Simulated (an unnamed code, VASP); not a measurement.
## LaSiO in VASP and in the unnamed code

File INCAR:

```
PREC = Accurate ; ENCUT = 520
EDIFF = 1E-6 ; ISMEAR = 0
SIGMA = 0.1 ; LREAL = F
LASPH = T ; NELM = 100
ALGO = Normal ; ISIF = 2
LWAVE = F ; LCHARG = T
GGA = PE ; LELF = T
LVHAR = T ; NBANDS = 30
```

KPOINTS

```
Automatic mesh
0
Gamma
  4 4 4
```

POSCAR

```
LaSiO
1.0
    4.1518195900      0.0000000000      0.0000000000
    0.0000000000      4.1518195900      0.0000000000
    0.0000000000      0.0000000000      6.5525723900
La Si O
2 2 2
Direct
    0.0000000000      0.0000000000      0.0000000000
    0.5000000000      0.5000000000      0.0000000000
    0.5000000000      0.0000000000      0.6790000200
    0.0000000000      0.5000000000      0.3209999800
    0.5000000000      0.0000000000      0.1750000000
    0.0000000000      0.5000000000      0.8250000000
```

Input for the unnamed code:

```yaml
crystal:
  lattice:
    - [4.15181959, 0.0, 0.0]
    - [0.0, 4.15181959, 0.0]
    - [0.0, 0.0, 6.55257239]
  atoms:
    - { symbol: La, position: [0.0, 0.0, 0.0] }
    - { symbol: La, position: [0.5, 0.5, 0.0] }
    - { symbol: Si, position: [0.5, 0.0, 0.67900002] }
    - { symbol: Si, position: [0.0, 0.5, 0.32099998] }
    - { symbol: O, position: [0.5, 0.0, 0.175] }
    - { symbol: O, position: [0.0, 0.5, 0.825] }
basis:
  ecutwfc: 420
kpoints:
  mp_grid: { grid: [4, 4, 4] }
hamiltonian:
  xc: pbe
scf:
  occupations: { method: gaussian, width: 0.1 }
  lower_state_search: "off"
output:
  forces: true
  stress: true
  eigenvalues: true
```

Change from the starting cell: species swapped into the GdSiRu type (P4/nmm, No. 129).

Alike in both runs: task single point; functional PBE; k mesh 4 × 4 × 4; occupations gaussian, width 0.1 eV; no spin polarisation.

|  | VASP | unnamed code |
| --- | --- | --- |
| version | VASP 6.6.1 | unnamed code |
| potentials or method | VASP PAW PBE potentials, release 64 (La, Si, O) | scalar-relativistic, plane waves, PAW |
| plane-wave cutoff (eV) | 520 | 420 |
| valence electrons in the cell | 42 | 42 |

```tsv
	VASP	unnamed code	unnamed code less VASP
gap on the k mesh at the Fermi level (eV)	none	none	-
pressure (GPa)	18.7	18.8	+0.08
traceless stress, the component that is largest in VASP (GPa)	-7.77	-7.68	+0.085
rms of the force components (eV/Å)	1.252	1.248	-0.0038
```

Atom by atom the forces differ by 0.005 eV/Å (rms over components). A gap of «none» marks a metal or a gap that the smearing closes. The functional is the same, so the differences come from potentials, cutoffs and numerics.

The k mesh is coarse, so the values compare programs but aren't converged. Spin-orbit coupling is off throughout.

Run times:

|  | VASP | unnamed code |
| --- | --- | --- |
| wall time | not given | 8 s |
| run on | 1 core | 1 thread |
| processor | AMD EPYC 9R45 (Zen 5) | Intel Xeon at 2.5 GHz (Skylake/Cascade Lake) |
| launch command | `mpirun -np 1 vasp_std > vasp.out` | `dft run input.yaml --threads 1 --pin off --max-ram 2560MiB --backend cpu --events-out ev --progress --plain --runs-dir out` |

Each time is that of a single run on a shared host, so it is rough. A run may also have computed things that aren't shown. The unnamed code was a development build.
